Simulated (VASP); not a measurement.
# Bi2Se3 (R-3m) in VASP: single point with PBEsol

Aim: the single point of Bi2Se3 with PBEsol.

All numbers are computed with VASP 6.6.1; they aren't measurements. Logs are shortened: lines on timing, memory, paths and dates and some standing lists are left out, and cuts for length are marked.

## Step 1: The cell of the first run

Symmetry: R-3m, No. 166, trigonal system. The conventional cell has a = 4.143 Å, b = 4.143 Å, c = 28.636 Å, α = 90.00°, β = 90.00°, γ = 120.00°. Within 3.8 Å of Bi (site symmetry 3m) lie 6 Se at 2.85 to 3.07 Å. Se (site symmetry -3m) has 6 Bi at 3.07 Å and 12 Se at 4.14 to 4.23 Å within 4.3 Å. Se (site symmetry 3m) has 3 Bi at 2.85 Å and 3 Se at 3.52 Å within 3.8 Å.

## Step 2: Single point, PBEsol

Input file INCAR:

```
ALGO = Normal
EDIFF = 1E-6
ENCUT = 500
GGA = PS
GGA_COMPAT = False
ISIF = 2
ISMEAR = 0
LASPH = True
LCHARG = False
LREAL = False
LWAVE = False
NBANDS = 32
NELM = 120
PREC = Accurate
SIGMA = 0.1
```

Input file KPOINTS:

```
k-points
0
Gamma
  6 6 6
```

Input file POSCAR:

```
Bi2Se3
1.0
    2.0714992968      1.1959806766      9.5453300000
   -2.0714992968      1.1959806766      9.5453300000
    0.0000000000     -2.3919613533      9.5453300000
Bi Se
2 3
Direct
    0.4008000000      0.4008000000      0.4008000000
    0.5992000000      0.5992000000      0.5992000000
    0.0000000000      0.0000000000      0.0000000000
    0.2117000000      0.2117000000      0.2117000000
    0.7883000000      0.7883000000      0.7883000000
```

Potentials or basis: VASP PAW PBE potentials, release 64 (Bi_d, Se).

Launch:

```bash
> cat potpaw_PBE.64/Bi_d/POTCAR potpaw_PBE.64/Se/POTCAR > POTCAR
> mpirun -np 1 vasp_std > vasp.out
```

OUTCAR:

```text
EDIFF = 1E-6
   ENCUT = 500
   GGA = PS
   ISIF = 2
   ISMEAR = 0
   LASPH = True
   LREAL = False
   NELM = 120
   PREC = Accurate

 ion  position               nearest neighbor table
   1  0.401  0.401  0.401-   5 2.85   5 2.85   5 2.85   3 3.07   3 3.07   3 3.07
   2  0.599  0.599  0.599-   4 2.85   4 2.85   4 2.85   3 3.07   3 3.07   3 3.07
   3  0.000  0.000  0.000-   2 3.07   1 3.07   2 3.07   2 3.07   1 3.07   1 3.07
   4  0.212  0.212  0.212-   2 2.85   2 2.85   2 2.85
   5  0.788  0.788  0.788-   1 2.85   1 2.85   1 2.85

  LATTYP: Found a trigonal (rhomboedric) cell.
 ALAT       =     9.8404676680
 COS(alpha) =     0.9113725817

  Lattice vectors:

 A1 = (   2.0714992968,   1.1959806766,   9.5453300000)
 A2 = (  -2.0714992968,   1.1959806766,   9.5453300000)
 A3 = (   0.0000000000,  -2.3919613533,   9.5453300000)

Analysis of symmetry for initial positions (statically):
=====================================================================
 Subroutine PRICEL returns:
 Original cell was already a primitive cell.

 Routine SETGRP: Setting up the symmetry group for a
 trigonal (rhombohedral) supercell.

 Subroutine GETGRP returns: Found 12 space group operations
 (whereof 12 operations were pure point group operations)
 out of a pool of 12 trial point group operations.

The static configuration has the point symmetry D_3d.

Analysis of symmetry for dynamics (positions and initial velocities):
=====================================================================
 Subroutine PRICEL returns:
 Original cell was already a primitive cell.

 Routine SETGRP: Setting up the symmetry group for a
 trigonal (rhombohedral) supercell.

 Subroutine GETGRP returns: Found 12 space group operations
 (whereof 12 operations were pure point group operations)
 out of a pool of 12 trial point group operations.

The dynamic configuration has the point symmetry D_3d.

 Subroutine INISYM returns: Found 12 space group operations
 (whereof 12 operations are pure point group operations),
 and found     1 'primitive' translations

----------------------------------------------------------------------------------------

                                     Primitive cell

  volume of cell :     141.8898

  direct lattice vectors                    reciprocal lattice vectors
     2.071499297  1.195980677  9.545330000     0.241371069  0.139355652  0.034921091
    -2.071499297  1.195980677  9.545330000    -0.241371069  0.139355652  0.034921091
     0.000000000 -2.391961353  9.545330000     0.000000000 -0.278711303  0.034921091

  length of vectors
     9.840467668  9.840467668  9.840467668     0.280890500  0.280890500  0.280890500

  position of ions in fractional coordinates (direct lattice)
     0.400800000  0.400800000  0.400800000
     0.599200000  0.599200000  0.599200000
     0.000000000  0.000000000  0.000000000
     0.211700000  0.211700000  0.211700000
     0.788300000  0.788300000  0.788300000

  ion indices of the primitive-cell ions
   primitive index   ion index
                 1           1
                 2           2
                 3           3
                 4           4
                 5           5

----------------------------------------------------------------------------------------

 KPOINTS: k-points

Automatic generation of k-mesh.
 Grid dimensions read from file:
 generate k-points for:    6    6    6

 Generating k-lattice:

  Cartesian coordinates                     Fractional coordinates (reciprocal lattice)
     0.040228512  0.023225942  0.005820182     0.166666667  0.000000000  0.000000000
    -0.040228512  0.023225942  0.005820182     0.000000000  0.166666667  0.000000000
     0.000000000 -0.046451884  0.005820182     0.000000000  0.000000000  0.166666667

  Length of vectors
     0.046815083  0.046815083  0.046815083

  Shift w.r.t. Gamma in fractional coordinates (k-lattice)
     0.000000000  0.000000000  0.000000000

 Subroutine IBZKPT returns following result:
 ===========================================

 Found     32 irreducible k-points:

 Following reciprocal coordinates:
            Coordinates               Weight
  0.000000  0.000000  0.000000      1.000000
  0.166667  0.000000 -0.000000      6.000000
  0.333333  0.000000 -0.000000      6.000000
  0.500000  0.000000 -0.000000      3.000000
  0.166667  0.166667 -0.000000      6.000000
  0.333333  0.166667 -0.000000     12.000000
[... 16 lines left out ...]
  0.500000  0.500000  0.166667      6.000000
 -0.333333  0.500000  0.166667     12.000000
 [... further k-points ...]
   k-points           NKPTS =     32   k-points in BZ     NKDIM =     32   number of bands    NBANDS=     32
   number of dos      NEDOS =    301   number of ions     NIONS =      5
   total plane-waves  NPLWV = 373248
   dimension x,y,z NGX =    72 NGY =   72 NGZ =   72
   dimension x,y,z NGXF=   144 NGYF=  144 NGZF=  144
   ions per type =               2   3
   NGX,Y,Z   is equivalent  to a cutoff of  12.16, 12.16, 12.16 a.u.
   NGXF,Y,Z  is equivalent  to a cutoff of  24.33, 24.33, 24.33 a.u.
 SYSTEM =  unknown system
   PREC   = accura    normal or accurate (medium, high low for compatibility)
   ISTART =      0    job   : 0-new  1-cont  2-samecut
   ICHARG =      2    charge: 1-file 2-atom 10-const
   ISPIN  =      1    spin polarized calculation?
   LNONCOLLINEAR =      F non collinear calculations
   LSORBIT =      F    spin-orbit coupling
   LASPH  =      T    aspherical Exc in radial PAW
   ENCUT  =  500.0 eV  36.75 Ry    6.06 a.u.  17.94 17.94 17.94*2*pi/ulx,y,z
   NELM   =    120;   NELMIN=  2; NELMDL= -5     # of ELM steps
   EDIFF  = 0.1E-05   stopping-criterion for ELM
   LREAL  =      F    real-space projection
   EDIFFG = 0.1E-04   stopping-criterion for IOM
   NSW    =      0    number of steps for IOM
   IBRION =     -1    ionic relax: 0-MD 1-quasi-New 2-CG
   NFREE  =      0    steps in history (QN), initial steepest desc. (CG)
   ISIF   =      2    stress and relaxation
   ISYM   =      2    0-nonsym 1-usesym 2-fastsym
   POTIM  = 0.5000    time-step for ionic-motion
   TEBEG  =    0.0;   TEEND  =   0.0 temperature during run
   PSTRESS=    0.0 pullay stress
   NELECT =      48.0000    total number of electrons
   NUPDOWN=      -1.0000    fix difference up-down
   EMIN   =  10.00;   EMAX   =-10.00  energy-range for DOS
   EFERMI =   0.00;   METHOD = LEGACY
   ISMEAR =     0;   SIGMA  =   0.10  broadening in eV -4-tet -1-fermi 0-gaus
   EFERMI_NEDOS =   21; number of points for ismear=-14 and -15
   IALGO  =     38    algorithm
   IMIX   =      4    mixing-type and parameters
     AMIX     =   0.40;   BMIX     =  1.00
     AMIX_MAG =   1.60;   BMIX_MAG =  1.00
  volume/ion in A,a.u.               =      28.38       191.50
  Fermi-wavevector in a.u.,A,eV,Ry     =   1.140700  2.155611 17.703860  1.301197
  Thomas-Fermi vector in A             =   2.277402
   LORBIT       =      0    0 simple, 1 ext, 2 COOP (PROOUT), +10 PAW based schemes
   GGA     = PS    functional components
   LHFCALC =     F    Hartree Fock is set to
   AEXX    =    0.0000 exact exchange contribution
   IVDW    =     0    specifies the selected vdW correction
   LEPSILON=     F    determine dielectric tensor
   LRPA    =     F    only Hartree local field effects (RPA)
 non-spin polarized calculation
 Gauss-broadening in eV      SIGMA  =   0.10
  energy-cutoff  :      500.00
  volume of cell :      141.89
 maximum number of plane-waves:      3629
   NGX = 35   NGY = 35   NGZ = 35

 number of electron      48.0000004 magnetization

 Free energy of the ion-electron system (eV)
  ---------------------------------------------------
  ext. energy  EPLUGINS =         0.00000000
  ---------------------------------------------------
  free energy    TOTEN  =       -22.04961005 eV

  energy without entropy =      -22.04929275  energy(sigma->0) =      -22.04945140

 E-fermi :   4.8922     XC(G=0):  -9.6814

 val. band max:        4.8212100057   @ k =   0.0000   0.0000   0.0000
 cond. band min:       4.9631706108   @ k =   0.0000   0.0000   0.0000
 fundamental gap:      0.1419606051
 Fermi energy:         4.8921796882

 k-point     1 :       0.0000    0.0000    0.0000
  band No.  band energies     occupation
      1     -18.2056      2.00000
      2     -18.2056      2.00000
      3     -18.2038      2.00000
      4     -18.2038      2.00000
      5     -18.1951      2.00000
      6     -18.1925      2.00000
[... 24 lines left out ...]
     31      10.5708      0.00000
     32      11.7672      0.00000

 k-point     2 :       0.1667    0.0000   -0.0000
  band No.  band energies     occupation
      1     -18.2098      2.00000
      2     -18.2073      2.00000
      3     -18.1996      2.00000
      4     -18.1977      2.00000
      5     -18.1916      2.00000
      6     -18.1890      2.00000
[... 24 lines left out ...]
     31       9.8456      0.00000
     32      10.7376      0.00000

 k-point     3 :       0.3333    0.0000   -0.0000
  band No.  band energies     occupation
      1     -18.2204      2.00000
      2     -18.2160      2.00000
      3     -18.1956      2.00000
      4     -18.1928      2.00000
      5     -18.1910      2.00000
      6     -18.1896      2.00000
[... 24 lines left out ...]
     31       9.2882      0.00000
     32      11.2011      0.00000

 k-point     4 :       0.5000    0.0000   -0.0000
  band No.  band energies     occupation
      1     -18.2262      2.00000
      2     -18.2209      2.00000
      3     -18.1983      2.00000
      4     -18.1935      2.00000
      5     -18.1928      2.00000
      6     -18.1883      2.00000
[... 24 lines left out ...]
     31       9.0581      0.00000
     32      10.8806      0.00000

 k-point     5 :       0.1667    0.1667   -0.0000
  band No.  band energies     occupation
      1     -18.2098      2.00000
      2     -18.2072      2.00000
      3     -18.1996      2.00000
      4     -18.1978      2.00000
      5     -18.1916      2.00000
      6     -18.1889      2.00000
[... 584 lines left out ...]
     31       9.7104      0.00000
     32      10.7254      0.00000

 k-point    22 :      -0.1667    0.3333    0.1667
  band No.  band energies     occupation
      1     -18.2192      2.00000
      2     -18.2151      2.00000
      3     -18.1973      2.00000
      4     -18.1937      2.00000
      5     -18.1920      2.00000
      6     -18.1900      2.00000
[... 24 lines left out ...]
     31       9.3261      0.00000
     32      11.6069      0.00000

 k-point    23 :       0.5000    0.5000    0.1667
  band No.  band energies     occupation
      1     -18.2203      2.00000
      2     -18.2161      2.00000
      3     -18.1956      2.00000
      4     -18.1928      2.00000
      5     -18.1910      2.00000
      6     -18.1896      2.00000
[... 24 lines left out ...]
     31       9.1817      0.00000
     32      10.9767      0.00000

 k-point    24 :      -0.3333    0.5000    0.1667
  band No.  band energies     occupation
      1     -18.2191      2.00000
      2     -18.2152      2.00000
      3     -18.1974      2.00000
      4     -18.1937      2.00000
      5     -18.1920      2.00000
      6     -18.1900      2.00000
[... 24 lines left out ...]
     31       9.7417      0.00000
     32      11.2143      0.00000

 [... further k-points ...]

------------------------ aborting loop because EDIFF is reached ----------------------------------------

  FORCE on cell =-STRESS in cart. coord.  units (eV):
  Direction    XX          YY          ZZ          XY          YZ          ZX
  --------------------------------------------------------------------------------------
  -------------------------------------------------------------------------------------
  Total       -0.2739073     -0.2739073     -0.2371524      0.0000000      0.0000000      0.0000000
  in kB       -3.0928796     -3.0928796     -2.6778541      0.0000000      0.0000000      0.0000000
  external PRESSURE =      -2.9545378 kB  Pullay stress =       0.0000000 kB

 VOLUME and BASIS-vectors are now :
 -----------------------------------------------------------------------------
  energy-cutoff  :      500.00
  volume of cell :      141.89
      direct lattice vectors                 reciprocal lattice vectors
     2.071499297  1.195980677  9.545330000     0.241371069  0.139355652  0.034921091
    -2.071499297  1.195980677  9.545330000    -0.241371069  0.139355652  0.034921091
     0.000000000 -2.391961353  9.545330000     0.000000000 -0.278711303  0.034921091

 POSITION                                       TOTAL-FORCE (eV/Angst)
 -----------------------------------------------------------------------------------
      0.00000     -0.00000     11.47730         0.000000      0.000000     -0.191882
      0.00000     -0.00000     17.15869         0.000000     -0.000000      0.191882
      0.00000      0.00000      0.00000         0.000000      0.000000      0.000000
      0.00000     -0.00000      6.06224         0.000000      0.000000     -0.097350
      0.00000     -0.00000     22.57375         0.000000     -0.000000      0.097350
 -----------------------------------------------------------------------------------
    total drift:                                0.000000      0.000000      0.000000

  FREE ENERGIE OF THE ION-ELECTRON SYSTEM (eV)
  ---------------------------------------------------
  free  energy   TOTEN  =       -22.0496100494 eV

  energy  without entropy=      -22.0492927474  energy(sigma->0) =      -22.04945140
```

It took 10 min on 1 thread of Intel Xeon (Emerald Rapids), shared host; peak memory 0.74 GiB.

Results:

```yaml
Free_energy: -22.0496 eV
Pressure: -0.3 GPa
Largest_force: 0.192 eV/Å
Band_gap_on_the_k_mesh: 0.14 eV
```

Forces on the atoms (eV/Å):
```
Bi   0.000  0.000 -0.192
Bi   0.000  0.000  0.192
Se   0.000  0.000  0.000
Se   0.000  0.000 -0.097
Se   0.000  0.000  0.097
```

Levels at points of the mesh, in eV from the valence-band top:
| k point | band 21 | band 22 | band 23 | band 24 | band 25 | band 26 | band 27 | band 28 |
| --- | --- | --- | --- | --- | --- | --- | --- | --- |
| (0.00, 0.00, 0.00) | -1.87 | -1.20 | -1.20 | 0.00 | 0.14 | 1.36 | 1.36 | 2.08 |
| (0.50, 0.00, 0.00) | -3.02 | -2.17 | -1.22 | -0.56 | 0.78 | 1.90 | 2.90 | 3.13 |
| (0.50, 0.50, 0.00) | -1.91 | -1.90 | -1.63 | -1.01 | 1.29 | 1.91 | 2.58 | 2.95 |
| (0.50, 0.50, 0.50) | -1.58 | -1.37 | -1.37 | -0.47 | 0.58 | 1.68 | 1.68 | 2.01 |

Caveat: the PAW data sets were made with another functional, which shifts forces and pressure a little; spin-orbit coupling is left out, which moves the levels of the heavy elements. A k mesh can miss the band edges.
